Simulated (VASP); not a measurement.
# Li4NbO4 (Cm) in VASP: notebook, part 2 of 2

VASP 6.6.1.

### 3 Single point, PBEsol (atom 1 (Li) moved by -0.608 Å along [1 0 0] and -0.810 Å along [0 1 0])

INCAR reads:

```
PREC = Accurate ; ENCUT = 520
EDIFF = 1E-6 ; ISMEAR = 0
SIGMA = 0.05 ; LREAL = F
LASPH = T ; NELM = 80
ALGO = Normal ; ISIF = 2
LWAVE = F ; LCHARG = F
GGA = PS ; NBANDS = 34
```

KPOINTS reads:

```
Automatic mesh
0
Gamma
  10 10 10
```

POSCAR reads:

```
Li4NbO4
1.0
   -3.8119495391      3.8119495391      1.6301049253
    3.8119495391     -3.8119495391      1.6301049253
    3.8119495391      3.8119495391     -1.6301049253
Li Nb O
4 1 4
Direct
    0.4403998329      0.0776443859      0.5180442187
    0.8426719780      0.3341549847      0.1768269627
    0.1573280220      0.6658450153      0.8231730373
    0.6658450153      0.8426719780      0.5085169933
    0.0000000000      0.0000000000      0.0000000000
    0.7589255465      0.0797104317      0.8386359782
    0.9202895683      0.7589255465      0.6792151148
    0.0797104317      0.2410744535      0.3207848852
    0.2410744535      0.9202895683      0.1613640218
```

Potentials or basis: VASP PAW PBE potentials, release 64 (Li_sv, Nb_sv, O).

On the command line:

```sh
$ cat potpaw_PBE.64/Li_sv/POTCAR potpaw_PBE.64/Nb_sv/POTCAR potpaw_PBE.64/O/POTCAR > POTCAR
$ mpirun -np 1 vasp_std > vasp.out
```

OUTCAR:

```text
PREC = Accurate
   ENCUT = 520
   EDIFF = 1E-6
   ISMEAR = 0
   LREAL = F
   LASPH = T
   NELM = 80
   ISIF = 2
   GGA = PS

 ion  position               nearest neighbor table
   1  0.440  0.078  0.518-   9 1.94   7 2.14   7 2.14   3 2.42   3 2.42   4 2.48   2 2.58   2 2.58

   2  0.843  0.334  0.177-   9 1.92   9 1.92   8 1.94   6 2.04   3 2.51   3 2.51   1 2.58   1 2.58
                             5 2.82
   3  0.157  0.666  0.823-   6 1.92   6 1.92   7 1.94   9 2.04   1 2.42   1 2.42   2 2.51   2 2.51
                             5 2.82
   4  0.666  0.843  0.509-   8 1.92   8 1.92   6 1.94   7 2.04   1 2.48   5 2.82
   5  0.000  0.000  0.000-   7 1.94   8 1.94   6 1.94   9 1.94   3 2.82   4 2.82   2 2.82
   6  0.759  0.080  0.839-   3 1.92   3 1.92   5 1.94   4 1.94   2 2.04
   7  0.920  0.759  0.679-   5 1.94   3 1.94   4 2.04   1 2.14   1 2.14
   8  0.080  0.241  0.321-   4 1.92   4 1.92   5 1.94   2 1.94
   9  0.241  0.920  0.161-   2 1.92   2 1.92   5 1.94   1 1.94   3 2.04

  LATTYP: Found a body centered tetragonal cell.
 ALAT       =     7.6238990782
 C/A-ratio  =     0.4276302476

  Lattice vectors:

 A1 = (  -3.8119495391,   3.8119495391,   1.6301049253)
 A2 = (   3.8119495391,  -3.8119495391,   1.6301049253)
 A3 = (   3.8119495391,   3.8119495391,  -1.6301049253)

Analysis of symmetry for initial positions (statically):
=====================================================================
 Subroutine PRICEL returns:
 Original cell was already a primitive cell.

 Routine SETGRP: Setting up the symmetry group for a
 body centered tetragonal supercell.

 Subroutine GETGRP returns: Found  2 space group operations
 (whereof  2 operations were pure point group operations)
 out of a pool of 16 trial point group operations.

The static configuration has the point symmetry C_1h.

Analysis of symmetry for dynamics (positions and initial velocities):
=====================================================================
[... 151 lines left out ...]
   AEXX    =    0.0000 exact exchange contribution
   IVDW    =     0    specifies the selected vdW correction
   LEPSILON=     F    determine dielectric tensor
   LRPA    =     F    only Hartree local field effects (RPA)
 non-spin polarized calculation
 Gauss-broadening in eV      SIGMA  =   0.05
  energy-cutoff  :      520.00
  volume of cell :       94.75
 maximum number of plane-waves:      2570
 NGX is ok and might be reduce to    42

 number of electron      48.9999998 magnetization

 Free energy of the ion-electron system (eV)
  ---------------------------------------------------
  ext. energy  EPLUGINS =         0.00000000
  ---------------------------------------------------
  free energy    TOTEN  =       -58.32160514 eV

  energy without entropy =      -58.32160514  energy(sigma->0) =      -58.32160514

 E-fermi :   3.6846     XC(G=0): -10.0686

 val. band max:        3.3276840266   @ k =  -0.1000  -0.1000   0.1000
 cond. band min:       4.5950557732   @ k =  -0.3000  -0.4000   0.3000
 fundamental gap:      1.2673717466
 Fermi energy:         3.6846318211

 k-point     1 :       0.0000    0.0000    0.0000
  band No.  band energies     occupation
      1     -51.7743      2.00000
      2     -41.1124      2.00000
      3     -40.1319      2.00000
      4     -39.9006      2.00000
      5     -39.5974      2.00000
      6     -28.1382      2.00000
[... 877 lines left out ...]
     33      11.8266      0.00000
     34      12.7858      0.00000

 [... further k-points ...]

------------------------ aborting loop because EDIFF is reached ----------------------------------------

  FORCE on cell =-STRESS in cart. coord.  units (eV):
  Direction    XX          YY          ZZ          XY          YZ          ZX
  --------------------------------------------------------------------------------------
  -------------------------------------------------------------------------------------
  Total       -2.2923607     -0.6768801      0.0766408      0.0822802      0.0000000      0.0000000
  in kB      -38.7635642    -11.4459677      1.2959868      1.3913496      0.0000000      0.0000000
  external PRESSURE =     -16.3045151 kB  Pullay stress =       0.0000000 kB

 VOLUME and BASIS-vectors are now :
 -----------------------------------------------------------------------------
  energy-cutoff  :      520.00
  volume of cell :       94.75
      direct lattice vectors                 reciprocal lattice vectors
    -3.811949539  3.811949539  1.630104925     0.000000000  0.131166479  0.306728722
     3.811949539 -3.811949539  1.630104925     0.131166479  0.000000000  0.306728722
     3.811949539  3.811949539 -1.630104925     0.131166479  0.131166479  0.000000000

 POSITION                                       TOTAL-FORCE (eV/Angst)
 -----------------------------------------------------------------------------------
      0.59195      3.35756      0.00000         1.297526     -1.075531     -0.000000
     -1.26439      2.61250      1.63010        -0.385853     -0.307992      0.000000
      5.07634      1.19945      0.00000         0.483055      0.626103      0.000000
      2.61250      1.26439      1.63010        -1.035355      0.831452     -0.000000
      0.00000      0.00000      0.00000         0.085954      0.880061      0.000000
      0.60770      5.78597      0.00000         0.067211     -1.231961      0.000000
      1.97402      3.20425      1.63010        -0.554871      0.775833     -0.000000
      1.83793      0.60770      0.00000         0.324563     -0.958791     -0.000000
      3.20425     -1.97402      1.63010        -0.282232      0.460826      0.000000
 -----------------------------------------------------------------------------------
    total drift:                                0.000189     -0.000420      0.000004

  FREE ENERGIE OF THE ION-ELECTRON SYSTEM (eV)
  ---------------------------------------------------
  free  energy   TOTEN  =       -58.3216051388 eV

  energy  without entropy=      -58.3216051388  energy(sigma->0) =      -58.32160514
```

OSZICAR:

```text
N       E                     dE             d eps       ncg     rms          rms(c)
DAV:   1     0.461314039671E+03    0.46131E+03   -0.24213E+04 19176   0.154E+03
DAV:   2    -0.219193685739E+02   -0.48323E+03   -0.45598E+03 23798   0.478E+02
DAV:   3    -0.651930720768E+02   -0.43274E+02   -0.42813E+02 29200   0.125E+02
DAV:   4    -0.698595677166E+02   -0.46665E+01   -0.46372E+01 32838   0.381E+01
DAV:   5    -0.701289715546E+02   -0.26940E+00   -0.26934E+00 28688   0.673E+00    0.198E+01
DAV:   6    -0.586260114488E+02    0.11503E+02   -0.49649E+01 27064   0.423E+01    0.799E+00
DAV:   7    -0.583868127561E+02    0.23920E+00   -0.46816E+00 29190   0.132E+01    0.416E+00
DAV:   8    -0.583338086523E+02    0.53004E-01   -0.65326E-01 30736   0.553E+00    0.147E+00
DAV:   9    -0.583198459308E+02    0.13963E-01   -0.88643E-02 27628   0.230E+00    0.491E-01
DAV:  10    -0.583209567652E+02   -0.11108E-02   -0.19495E-02 28152   0.900E-01    0.155E-01
DAV:  11    -0.583214410133E+02   -0.48425E-03   -0.22659E-03 28976   0.303E-01    0.779E-02
DAV:  12    -0.583215860955E+02   -0.14508E-03   -0.29183E-04 28024   0.147E-01    0.262E-02
DAV:  13    -0.583216029772E+02   -0.16882E-04   -0.41875E-05 25758   0.443E-02    0.103E-02
DAV:  14    -0.583216048163E+02   -0.18391E-05   -0.44073E-06 23032   0.146E-02    0.407E-03
DAV:  15    -0.583216051388E+02   -0.32248E-06   -0.72606E-07 14054   0.740E-03
   1 F= -.58321605E+02 E0= -.58321605E+02  d E =-.622440E-26
```

Run time: 11 min. Hardware: 1 thread of Intel Xeon 6975P-C (Granite Rapids), shared host; peak memory 0.8 GiB.

Results:

```yaml
Free_energy: -58.3216 eV
Largest_force: 1.685 eV/Å
Band_gap_on_the_k_mesh: zero (an odd number of electrons rules out a gap without spin polarisation)
```

Forces on the atoms (eV/Å):
```
Li   1.298 -1.076  0.000
Li  -0.386 -0.308  0.000
Li   0.483  0.626  0.000
Li  -1.035  0.831  0.000
Nb   0.086  0.880  0.000
O    0.067 -1.232  0.000
O   -0.555  0.776  0.000
O    0.325 -0.959  0.000
O   -0.282  0.461  0.000
```

Levels at points of the mesh, in eV from the Fermi level:
```tsv
k point	band 21	band 22	band 23	band 24	band 25	band 26	band 27	band 28	band 29	band 30
(0.00, 0.00, 0.00)	-2.52	-1.93	-1.86	-1.75	-1.57	2.76	3.00	3.19	3.50	5.96
(0.50, 0.00, 0.00)	-2.94	-2.28	-1.97	-1.86	1.62	1.90	3.32	4.15	4.93	4.97
(0.50, 0.00, 0.50)	-2.75	-2.46	-2.02	-1.84	1.73	1.90	3.39	4.22	4.62	5.21
(0.50, 0.50, 0.00)	-2.55	-1.96	-1.94	-1.85	-1.65	2.75	2.99	3.15	3.97	6.05
(0.00, 0.00, 0.50)	-2.39	-2.17	-2.13	-1.95	-1.85	2.73	3.00	3.24	3.96	5.83
(0.50, 0.50, 0.50)	-2.74	-2.14	-2.08	-2.04	-1.52	2.41	2.79	3.01	4.36	5.93
```

Caveat: the cell differs from its parent crystal (atom 1 (Li) moved by -0.608 Å along [1 0 0] and -0.810 Å along [0 1 0]); the cutoff is under 1.25 times the usual one of these potentials, so pressure, stress and relaxed cells hold a basis-set (Pulay) error; the PAW data sets were made with another functional, which shifts forces and pressure a little; an odd number of electrons without spin polarisation forces a metal; a magnetic or distorted state may lie lower.

### 4 Single point, PBEsol (atom 1 (Li) moved by +0.608 Å along [1 0 0] and +0.000 Å along [0 1 0])

INCAR reads:

```
ALGO = Normal ; EDIFF = 1E-7
ENCUT = 520 ; GGA = PS
ISIF = 2 ; ISMEAR = 0
LASPH = T ; LCHARG = F
LREAL = F ; LWAVE = F
NBANDS = 34 ; NELM = 100
PREC = Accurate ; SIGMA = 0.05
```

KPOINTS reads:

```
k-points
0
Gamma
  10 10 10
```

Changes to POSCAR since step 3:

```diff
@@ -8,3 +8,3 @@
 Direct
-    0.4403998329      0.0776443859      0.5180442187
+    0.3341549847      0.2370116581      0.5711666428
     0.8426719780      0.3341549847      0.1768269627
```

On the command line:

```sh
$ cat potpaw_PBE.64/Li_sv/POTCAR potpaw_PBE.64/Nb_sv/POTCAR potpaw_PBE.64/O/POTCAR > POTCAR
$ mpirun -np 1 vasp_std > vasp.out
```

It took 34 min on 1 thread of Oxide Virtual Turin-like, shared host; peak memory 0.77 GiB.

It converged, with:

```
Free energy            : -58.6372 eV
Largest force          : 1.806 eV/Å
Band gap on the k mesh : zero (an odd number of electrons rules out a gap without spin polarisation)
```

Forces on the atoms (eV/Å):
```
Li  -1.707 -0.354  0.000
Li   0.338 -0.006  0.000
Li   0.009 -0.089  0.000
Li   0.140 -0.655  0.000
Nb   0.489  1.739  0.000
O   -0.184 -0.032  0.000
O    0.545  0.164  0.000
O    0.382  0.013  0.000
O   -0.011 -0.780  0.000
```

Levels at points of the mesh, in eV from the Fermi level:
```csv
k point,band 21,band 22,band 23,band 24,band 25,band 26,band 27,band 28,band 29,band 30
"(0.00, 0.00, 0.00)",-2.23,-1.71,-1.70,-1.37,-1.22,3.06,3.23,3.55,4.89,6.37
"(0.50, 0.00, 0.00)",-2.35,-1.91,-1.67,-1.44,1.99,2.20,3.74,4.58,4.94,6.60
"(0.50, 0.00, 0.50)",-2.66,-1.85,-1.63,-1.44,1.96,2.24,3.74,4.58,4.94,6.68
"(0.50, 0.50, 0.00)",-2.04,-1.92,-1.84,-1.68,-1.32,3.06,3.26,3.60,5.45,6.24
"(0.00, 0.00, 0.50)",-2.09,-1.82,-1.69,-1.65,-1.32,3.10,3.23,3.60,5.42,6.54
"(0.50, 0.50, 0.50)",-1.99,-1.91,-1.91,-1.64,-1.13,3.12,3.27,3.29,5.49,6.44
```

Caveat: the cell differs from its parent crystal (atom 1 (Li) moved by +0.608 Å along [1 0 0] and +0.000 Å along [0 1 0]); the cutoff is under 1.25 times the usual one of these potentials, so pressure, stress and relaxed cells hold a basis-set (Pulay) error; the PAW data sets were made with another functional, which shifts forces and pressure a little; an odd number of electrons without spin polarisation forces a metal; a magnetic or distorted state may lie lower.

### 5 Single point, PBEsol (atom 1 (Li) moved by +0.405 Å along [1 0 0] and -0.405 Å along [0 1 0])

INCAR reads:

```
ALGO = Normal ; EDIFF = 1E-6
ENCUT = 520 ; GGA = PS
ISIF = 2 ; ISMEAR = 0
LASPH = True ; LCHARG = True
LELF = True ; LREAL = False
LVHAR = True ; LWAVE = False
NBANDS = 34 ; NELM = 60
PREC = Accurate ; SIGMA = 0.05
```

KPOINTS is that of step 4.

Changes to POSCAR since step 4:

```diff
@@ -8,3 +8,3 @@
 Direct
-    0.3341549847      0.2370116581      0.5711666428
+    0.3872774088      0.2104504461      0.5977278549
     0.8426719780      0.3341549847      0.1768269627
```

On the command line:

```sh
$ cat potpaw_PBE.64/Li_sv/POTCAR potpaw_PBE.64/Nb_sv/POTCAR potpaw_PBE.64/O/POTCAR > POTCAR
$ mpirun -np 1 vasp_std > vasp.out
```

Wall time 37 min (1 thread of Oxide Virtual Turin-like, shared host); peak memory 0.76 GiB.

Results (log left out):

```
Free energy            : -58.5674 eV
Largest force          : 2.368 eV/Å
Band gap on the k mesh : zero (an odd number of electrons rules out a gap without spin polarisation)
```

Forces on the atoms (eV/Å):
```
Li  -1.705 -1.310  0.000
Li   0.229  0.034  0.000
Li  -0.038  0.284  0.000
Li  -0.230 -0.194  0.000
Nb   1.533  1.805  0.000
O   -0.049 -0.314  0.000
O    0.480  0.488  0.000
O   -0.126 -0.205  0.000
O   -0.094 -0.589  0.000
```

Levels at points of the mesh, in eV from the Fermi level:
```csv
k point,band 21,band 22,band 23,band 24,band 25,band 26,band 27,band 28,band 29,band 30
"(0.00, 0.00, 0.00)",-2.22,-1.86,-1.79,-1.41,-1.35,2.96,3.12,3.43,4.53,6.35
"(0.50, 0.00, 0.00)",-2.44,-2.03,-1.79,-1.49,1.98,2.06,3.65,4.47,4.86,6.26
"(0.50, 0.00, 0.50)",-2.62,-1.91,-1.83,-1.49,1.94,2.11,3.64,4.47,4.86,6.14
"(0.50, 0.50, 0.00)",-2.13,-2.02,-1.95,-1.62,-1.47,2.96,3.14,3.47,5.11,6.44
"(0.00, 0.00, 0.50)",-2.18,-1.89,-1.84,-1.81,-1.39,2.96,3.12,3.52,5.13,6.25
"(0.50, 0.50, 0.50)",-2.09,-2.00,-1.98,-1.84,-1.17,2.98,3.08,3.15,5.19,6.37
```

Caveat: the cell differs from its parent crystal (atom 1 (Li) moved by +0.405 Å along [1 0 0] and -0.405 Å along [0 1 0]); the cutoff is under 1.25 times the usual one of these potentials, so pressure, stress and relaxed cells hold a basis-set (Pulay) error; the PAW data sets were made with another functional, which shifts forces and pressure a little; an odd number of electrons without spin polarisation forces a metal; a magnetic or distorted state may lie lower.

### 6 Overview

```csv
cell,gap on the mesh (eV),largest force (eV/Å)
"as given, atomic positions A",none,22.61
"as given, atomic positions B",none,1.69
"as given, atomic positions C",none,1.81
"as given, atomic positions D",none,2.37
```

Alike in all rows: task single point; level PBEsol; potentials or basis VASP PAW PBE potentials, release 64 (Li_sv, Nb_sv, O); no spin polarisation; k mesh 10 × 10 × 10; cutoff (eV) 520; smearing gaussian 0.05 eV.

Caveats: the cutoff is under 1.25 times the usual one of these potentials, so pressure, stress and relaxed cells hold a basis-set (Pulay) error; the PAW data sets were made with another functional, which shifts forces and pressure a little; an odd number of electrons without spin polarisation forces a metal; a magnetic or distorted state may lie lower; atoms lie so close that the PAW spheres overlap strongly, which falsifies energies and pressures (at least some runs).

Absolute energies hang on the potentials; compare differences alone.

The gap in the log of VASP goes by the Fermi energy; the results here count the filled bands.